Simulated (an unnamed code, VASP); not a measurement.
**Two plane-wave programs on GeS**

```
CELL_PARAMETERS angstrom
3.67938 0.00000 0.00000
0.00000 4.35809 0.00000
0.00000 0.00000 28.33203
ATOMIC_POSITIONS crystal
Ge 0.75000 0.87197 0.26637
Ge 0.25000 0.36827 0.35861
Ge 0.75000 0.62855 0.45285
Ge 0.25000 0.12853 0.54715
Ge 0.75000 0.86817 0.64139
Ge 0.25000 0.37184 0.73363
S 0.25000 0.49799 0.27455
S 0.75000 0.99477 0.34966
S 0.25000 0.99837 0.46267
S 0.75000 0.49836 0.53733
S 0.25000 0.49466 0.65034
S 0.75000 0.99787 0.72545
```

Alike in both runs: functional PBE; dispersion D3(BJ); k mesh 7 × 6 × 1; occupations gaussian, width 0.05 eV; no spin polarisation.

The unnamed code relaxed the structure, and its values are those at the end. VASP's run is a single point on that final structure, the one shown.

```csv
,VASP,unnamed code
version,VASP 6.6.1,unnamed code
potentials or method,"VASP PAW PBE potentials, release 64 (Ge_d, S), cutoff 410 eV","scalar-relativistic, plane waves, PAW"
valence electrons in the cell,120,120
```

```tsv
	VASP	unnamed code	unnamed code less VASP
gap on the k mesh at the Fermi level (eV)	1.45	1.45	+0.003
least direct gap on the mesh (eV)	1.45	1.45	+0.003
rms of the force components (eV/Å)	0.004	0.002	-0.0022
```

The unnamed code's warnings: dispersion switch in reach.

How long it took:

- unnamed code: 220 s of wall time on 1 thread of an Intel Xeon Platinum 8259CL (Skylake/Cascade Lake), started by `dft run input.yaml --threads 1 --pin off --max-ram 2560MiB --backend cpu --events-out ev --progress --plain --runs-dir out`.

Each time is that of a single run on a shared host, so it is rough. The unnamed code's time covers its whole relaxation, of 5 steps. The unnamed code was a development build.
